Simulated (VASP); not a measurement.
Here is a VASP 6.6.1 calculation.

INCAR

```
SYSTEM = Sn
ALGO     = Fast           ! electronic algorithm
EDIFF    = 1E-6           ! SCF threshold, eV
ENCUT    = 520            ! plane-wave cutoff, eV
GGA      = PS             ! functional
ISIF     = 2              ! what is computed and relaxed
ISMEAR   = 0              ! smearing method
LASPH    = .TRUE.         ! aspherical terms in the spheres
LCHARG   = .TRUE.         ! write CHGCAR
LELF     = .TRUE.         ! ELF
LREAL    = .FALSE.        ! projectors in reciprocal space
LVHAR    = .TRUE.       
LWAVE    = .FALSE.        ! write WAVECAR
NBANDS   = 21             ! bands
NELM     = 100            ! most SCF steps
PREC     = Accurate       ! precision mode
SIGMA    = 0.1            ! smearing width, eV
```

The input KPOINTS:

```
k-points
0
G
  12 12 12
  0 0 0
```

POSCAR

```
Sn
1.0
    0.0000000000      3.2701710812      3.2701710812
    3.2701710812      0.0000000000      3.2701710812
    3.2701710812      3.2701710812      0.0000000000
Sn
2
Direct
    0.0000000000      0.0000000000      0.0000000000
    0.2500000000      0.2500000000      0.2500000000
```

Potentials or basis: VASP PAW PBE potentials, release 64 (Sn_d).

Command:

```bash
$ cat potpaw_PBE.64/Sn_d/POTCAR > POTCAR
$ mpirun -np 1 vasp_std > vasp.out
```

Task: Estimate the band gap on the k mesh.

Result: Zero (bands 14 and 15 overlap by 0.19 eV).

Task: Predict the pressure.

Result: -0.1 GPa.

Caveat: the PAW data sets were made with another functional, which shifts forces and pressure a little; spin-orbit coupling is left out, which moves the levels of the heavy elements.

Timing: the PBEsol single point behind this (2 atoms in its input) took 69 s of wall time on one MPI rank of Intel Xeon (Emerald Rapids). The host was shared with other jobs.
